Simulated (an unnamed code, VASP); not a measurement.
# Two plane-wave programs on ZrO2

```
Zr O
1.0
     0.00000    5.82824    9.07433
     2.91753    0.00000    9.07433
     2.91753    5.82824    0.00000
Zr O
4 8
Direct
  0.56415 0.56415 0.93585
  0.31415 0.31415 0.68585
  0.68585 0.68585 0.31415
  0.93585 0.93585 0.56415
  0.62500 0.12500 0.62500
  0.62500 0.62500 0.12500
  0.62500 0.62500 0.62500
  0.12500 0.62500 0.62500
  0.19660 0.80340 0.19660
  0.80340 0.19660 0.80340
  0.44660 0.05340 0.44660
  0.05340 0.44660 0.05340
```

Alike in both runs: functional PBE; k mesh 4 × 4 × 4; occupations gaussian, width 0.1 eV; no spin polarisation.

The unnamed code relaxed the structure, and its values are those at the end. VASP's run is a single point on that final structure, the one shown.

```csv
,VASP,unnamed code
version,VASP 6.6.1,unnamed code
potentials or method,"VASP PAW PBE potentials, release 64 (Zr_sv, O)","scalar-relativistic, plane waves, PAW"
plane-wave cutoff (eV),600,420
valence electrons in the cell,96,96
```

The unnamed code gave:

- gap on the k mesh at the Fermi level (eV): 4.66
- least direct gap on the mesh (eV): 4.66
- pressure (GPa): 0.1
- rms of the force components (eV/Å): 0.003

**Question.** What did VASP give for the same quantities?

**Answer.** gap on the k mesh at the Fermi level (eV): 4.66; least direct gap on the mesh (eV): 4.66; pressure (GPa): 0.2; rms of the force components (eV/Å): 0.007.

Cost of the runs:

- unnamed code: 69 s of wall time on 2 threads of an Arm Neoverse V2, started by `dft run input.yaml --threads 2 --pin off --max-ram 5120MiB --backend cpu --events-out ev --progress --plain --runs-dir out`.

Each run was timed once on a shared host, so it is rough. The unnamed code's time covers its whole relaxation, of 8 steps. The unnamed code was a development build.
